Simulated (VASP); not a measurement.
Runs of VASP 6.6.1 on ZnS. The structure is that of space group F-43m (No. 216), or close to it. The cells are those of the table. 

```tsv
task	cell	k mesh	smearing	gap on the mesh (eV)	pressure (GPa)
single point	a = 3.745 Å, angles 60.0°, 2 atoms	8 × 8 × 8	gaussian 0.02 eV	2.16	0.2
single point	a = 3.745 Å, angles 60.0°, 2 atoms	8 × 8 × 8	gaussian 0.01 eV	2.16	0.2
relaxation of cell and atoms	relaxed from a = 3.825 Å, angles 60.0°, 2 atoms	8 × 8 × 8	gaussian 0.02 eV	2.15	0.0
single point	a = 3.825 Å, angles 60.0°, 2 atoms	6 × 6 × 6	gaussian 0.1 eV	1.87	(a)
```

Alike in all rows: level LDA; potentials or basis VASP PAW LDA potentials, release 64 (Zn, S); no spin polarisation; cutoff (eV) 500.

Q: Estimate the missing entries.

A: (a) -4.5.

Caveats: the cell stands under tension (at least some runs).

Run times: 4 timed runs behind this (inputs of 2 atoms) needed 5.9 to 40 s of wall time each, on one MPI rank of Intel Xeon (Emerald Rapids) or Intel Xeon 8481C. The hosts were shared with other jobs.
